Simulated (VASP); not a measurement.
# Mo (Im-3m) in VASP: notebook, part 3 of 3

VASP 6.6.1. The steps go on from the part before.

### Step 6. Electric field gradients, PBE

This run uses another cell than the first one, of 15.78 Å³/atom, 1.042 times its volume.

INCAR

```
  PREC = Accurate
  ENCUT = 520
  EDIFF = 1E-8
  ISMEAR = 0
  SIGMA = 0.15
  LREAL = F
  LASPH = T
  NELM = 60
  ALGO = Normal
  ISIF = 2
  LWAVE = F
  LCHARG = F
  GGA = PE
  LEFG = T
  NBANDS = 13
```

KPOINTS

```
Automatic mesh
0
Gamma
  16 16 16
```

POSCAR

```
Mo
1.0
   -1.5800170238      1.5800170238      1.5800170238
    1.5800170238     -1.5800170238      1.5800170238
    1.5800170238      1.5800170238     -1.5800170238
Mo
1
Direct
    0.0000000000      0.0000000000      0.0000000000
```

Potentials or basis: VASP PAW PBE potentials, release 64 (Mo_sv).

Command:

```sh
$ cat potpaw_PBE.64/Mo_sv/POTCAR > POTCAR
$ mpirun -np 1 vasp_std > vasp.out
```

OUTCAR:

```text
PREC = Accurate
   ENCUT = 520
   EDIFF = 1E-8
   ISMEAR = 0
   LREAL = F
   LASPH = T
   NELM = 60
   ISIF = 2
   GGA = PE

 ion  position               nearest neighbor table
   1  0.000  0.000  0.000-

  LATTYP: Found a body centered cubic cell.
 ALAT       =     3.1600340476

  Lattice vectors:

 A1 = (  -1.5800170238,   1.5800170238,   1.5800170238)
 A2 = (   1.5800170238,  -1.5800170238,   1.5800170238)
 A3 = (   1.5800170238,   1.5800170238,  -1.5800170238)

Analysis of symmetry for initial positions (statically):
=====================================================================
 Subroutine PRICEL returns:
 Original cell was already a primitive cell.

 Routine SETGRP: Setting up the symmetry group for a
 body centered cubic supercell.

 Subroutine GETGRP returns: Found 48 space group operations
 (whereof 48 operations were pure point group operations)
 out of a pool of 48 trial point group operations.

The static configuration has the point symmetry O_h .

Analysis of symmetry for dynamics (positions and initial velocities):
=====================================================================
 Subroutine PRICEL returns:
 Original cell was already a primitive cell.

 Routine SETGRP: Setting up the symmetry group for a
 body centered cubic supercell.

 Subroutine GETGRP returns: Found 48 space group operations
 (whereof 48 operations were pure point group operations)
 out of a pool of 48 trial point group operations.

The dynamic configuration has the point symmetry O_h .

 Subroutine INISYM returns: Found 48 space group operations
 (whereof 48 operations are pure point group operations),
 and found     1 'primitive' translations

----------------------------------------------------------------------------------------

                                     Primitive cell

  volume of cell :      15.7778

  direct lattice vectors                    reciprocal lattice vectors
    -1.580017024  1.580017024  1.580017024     0.000000000  0.316452287  0.316452287
     1.580017024 -1.580017024  1.580017024     0.316452287  0.000000000  0.316452287
     1.580017024  1.580017024 -1.580017024     0.316452287  0.316452287  0.000000000

  length of vectors
     2.736669762  2.736669762  2.736669762     0.447531116  0.447531116  0.447531116

  position of ions in fractional coordinates (direct lattice)
     0.000000000  0.000000000  0.000000000

  ion indices of the primitive-cell ions
   primitive index   ion index
                 1           1

----------------------------------------------------------------------------------------

 KPOINTS: Automatic mesh

Automatic generation of k-mesh.
 Grid dimensions read from file:
 generate k-points for:   16   16   16

 Generating k-lattice:

  Cartesian coordinates                     Fractional coordinates (reciprocal lattice)
     0.000000000  0.019778268  0.019778268     0.062500000  0.000000000  0.000000000
     0.019778268  0.000000000  0.019778268     0.000000000  0.062500000  0.000000000
     0.019778268  0.019778268  0.000000000     0.000000000  0.000000000  0.062500000
[... 67 lines left out ...]
   PSTRESS=    0.0 pullay stress
   NELECT =      14.0000    total number of electrons
   NUPDOWN=      -1.0000    fix difference up-down
   EMIN   =  10.00;   EMAX   =-10.00  energy-range for DOS
   EFERMI =   0.00;   METHOD = LEGACY
   ISMEAR =     0;   SIGMA  =   0.15  broadening in eV -4-tet -1-fermi 0-gaus
   EFERMI_NEDOS =   21; number of points for ismear=-14 and -15
   IALGO  =     38    algorithm
   IMIX   =      4    mixing-type and parameters
     AMIX     =   0.40;   BMIX     =  1.00
     AMIX_MAG =   1.60;   BMIX_MAG =  1.00
  volume/ion in A,a.u.               =      15.78       106.47
  Fermi-wavevector in a.u.,A,eV,Ry     =   1.573146  2.972815 33.671547  2.474789
  Thomas-Fermi vector in A             =   2.674474
   LORBIT       =      0    0 simple, 1 ext, 2 COOP (PROOUT), +10 PAW based schemes
   GGA     = PE    functional components
   LHFCALC =     F    Hartree Fock is set to
   AEXX    =    0.0000 exact exchange contribution
   IVDW    =     0    specifies the selected vdW correction
   LEPSILON=     F    determine dielectric tensor
   LRPA    =     F    only Hartree local field effects (RPA)
 non-spin polarized calculation
 Gauss-broadening in eV      SIGMA  =   0.15
  energy-cutoff  :      520.00
  volume of cell :       15.78
 maximum number of plane-waves:       438
   NGX = 11   NGY = 11   NGZ = 11

 number of electron      14.0000004 magnetization

 Free energy of the ion-electron system (eV)
  ---------------------------------------------------
  ext. energy  EPLUGINS =         0.00000000
  ---------------------------------------------------
  free energy    TOTEN  =       -10.94271618 eV

  energy without entropy =      -10.93693484  energy(sigma->0) =      -10.93982551

 E-fermi :  12.4404     XC(G=0): -13.3371

 val. band max:       12.4329826527   @ k =  -0.1875   0.1875   0.0625
 cond. band min:      12.4926472970   @ k =   0.1875   0.0000   0.0000
 fundamental gap:      0.0596646443
 Fermi energy:        12.4403919434

 k-point     1 :       0.0000    0.0000    0.0000
  band No.  band energies     occupation
      1     -48.8293      2.00000
      2     -22.1171      2.00000
      3     -22.1171      2.00000
      4     -22.1171      2.00000
      5       5.2393      2.00000
      6      11.1018      2.00000
      7      11.1018      2.00000
      8      11.1018      2.00000
      9      14.0927      0.00000
     10      14.0927      0.00000
     11      27.2619      0.00000
     12      27.2619      0.00000
     13      27.2619      0.00000
[... 354 lines left out ...]
  band No.  band energies     occupation
      1     -48.6042      2.00000
      2     -23.1838      2.00000
      3     -22.5587      2.00000
      4     -22.2347      2.00000
      5       8.3042      2.00000
      6       9.5659      2.00000
      7      10.6477      2.00000
      8      13.5289      0.00000
      9      14.8366      0.00000
     10      17.0150      0.00000
     11      25.5837      0.00000
     12      27.0463      0.00000
     13      29.9371      0.00000

 [... further k-points ...]
[... 5 lines left out ...]
  --------------------------------------------------------------------------------------
  -------------------------------------------------------------------------------------
  Total        0.0548939      0.0548939      0.0548939      0.0000000     -0.0000000      0.0000000
  in kB        5.5742832      5.5742832      5.5742832      0.0000000     -0.0000000      0.0000000
  external PRESSURE =       5.5742832 kB  Pullay stress =       0.0000000 kB

 VOLUME and BASIS-vectors are now :
 -----------------------------------------------------------------------------
  energy-cutoff  :      520.00
  volume of cell :       15.78
      direct lattice vectors                 reciprocal lattice vectors
    -1.580017024  1.580017024  1.580017024     0.000000000  0.316452287  0.316452287
     1.580017024 -1.580017024  1.580017024     0.316452287  0.000000000  0.316452287
     1.580017024  1.580017024 -1.580017024     0.316452287  0.316452287  0.000000000

 POSITION                                       TOTAL-FORCE (eV/Angst)
 -----------------------------------------------------------------------------------
      0.00000      0.00000      0.00000         0.000000     -0.000000      0.000000
 -----------------------------------------------------------------------------------
    total drift:                                0.000000     -0.000000      0.000000

  FREE ENERGIE OF THE ION-ELECTRON SYSTEM (eV)
  ---------------------------------------------------
  free  energy   TOTEN  =       -10.9427161828 eV

  energy  without entropy=      -10.9369348411  energy(sigma->0) =      -10.93982551

 Electric field gradients (V/A^2)
---------------------------------------------------------------------
 ion       V_xx      V_yy      V_zz      V_xy      V_xz      V_yz
---------------------------------------------------------------------
   1       0.000    -0.000    -0.000    -0.000    -0.000    -0.000
---------------------------------------------------------------------

 Electric field gradients after diagonalization (V/A^2)
 (convention: |V_zz| > |V_xx| > |V_yy|)
----------------------------------------------------------------------
 ion       V_xx      V_yy      V_zz     asymmetry (V_yy - V_xx)/ V_zz
----------------------------------------------------------------------
   1       0.000     0.000    -0.001       0.000
----------------------------------------------------------------------

           NMR quadrupolar parameters

 Cq : quadrupolar parameter    Cq=e*Q*V_zz/h
 eta: asymmetry parameters     (V_yy - V_xx)/ V_zz
 Q  : nuclear electric quadrupole moment in mb (millibarn)
----------------------------------------------------------------------
 ion       Cq(MHz)       eta       Q (mb)
----------------------------------------------------------------------
   1      -0.000       0.000       1.000
----------------------------------------------------------------------
```

stdout:

```text
POSCAR found type information on POSCAR Mo
 POSCAR found :  1 types and       1 ions
 scaLAPACK will be used
 LDA part: xc-table for (Slater+PW92), standard interpolation
 POSCAR, INCAR and KPOINTS ok, starting setup
 FFT: planning ... GRIDC
 FFT: planning ... GRID_SOFT
 FFT: planning ... GRID
 WAVECAR not read
 entering main loop
ion   1
```

Wall time 14 s (1 thread of Intel Xeon Platinum 8488C (Sapphire Rapids), shared host); peak memory 0.14 GiB.

What came out:

```yaml
Free_energy: -10.9427 eV
Pressure: 0.6 GPa
Band_gap_on_the_k_mesh: zero (band 7 reaches 16.38 eV, above the bottom of band 8 at 11.10 eV)
```

Caveat: without QUAD_EFG the Cq values of the log hold for a quadrupole moment of 1 mb, not for the nuclei.

### Step 7. Overview

```tsv
cell	smearing	gap on the mesh (eV)	pressure (GPa)
a = 2.700 Å, angles 109.5°, 1 atom	fermi-dirac 0.03 eV	none	12.2
a = 2.718 Å, angles 109.5°, 1 atom	fermi-dirac 0.03 eV	none	6.1
a = 2.737 Å, angles 109.5°, 1 atom	fermi-dirac 0.03 eV	none	0.5
a = 2.737 Å, angles 109.5°, 1 atom	gaussian 0.15 eV	none	0.6
```

Alike in all rows: task electric field gradients; level PBE; potentials or basis VASP PAW PBE potentials, release 64 (Mo_sv); no spin polarisation; k mesh 16 × 16 × 16; cutoff (eV) 520.

Total energies depend on the potentials used, so only differences within one code and one set of settings carry meaning.
